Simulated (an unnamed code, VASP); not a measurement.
**Si2W in VASP and in the unnamed code**

```
Si W
1.0
    -1.59652    1.59652    3.89915
     1.59652   -1.59652    3.89915
     1.59652    1.59652   -3.89915
Si W
2 1
Direct
  0.33412 0.33412 0.00000
  0.66588 0.66588 0.00000
  0.00000 0.00000 0.00000
```

Alike in both runs: functional PBE; dispersion D3(BJ); k mesh 18 × 18 × 18; occupations gaussian, width 0.1 eV; no spin polarisation.

The unnamed code relaxed the structure, and its values are those at the end. VASP's run is a single point on that final structure, the one shown.

|  | VASP | unnamed code |
| --- | --- | --- |
| version | VASP 6.6.1 | unnamed code |
| potentials or method | VASP PAW PBE potentials, release 64 (Si, W_sv) | scalar-relativistic, plane waves, PAW |
| plane-wave cutoff (eV) | 520 | 420 |
| valence electrons in the cell | 22 | 22 |

```csv
,VASP,unnamed code,unnamed code less VASP
gap on the k mesh at the Fermi level (eV),none,none,-
pressure (GPa),0.1,0.0,-0.09
```

A gap of «none» marks a metal or a gap that the smearing closes.

Spin-orbit coupling is off throughout.

Run times:

|  | VASP | unnamed code |
| --- | --- | --- |
| wall time | not given | 12 s |
| run on | 1 core | 4 threads |
| processor | Intel Xeon 8259CL | Intel Xeon 6975P-C (Granite Rapids) |
| launch command | `mpirun -np 1 vasp_std > vasp.out` | `dft run input.yaml --threads 4 --pin off --max-ram 10240MiB --backend cpu --events-out ev --progress --plain --runs-dir out` |

Each time is that of a single run on a host shared with other jobs, which can slow it. The unnamed code's time covers its whole relaxation, of 6 steps. The unnamed code was a development build. These times show the scale of the cost.
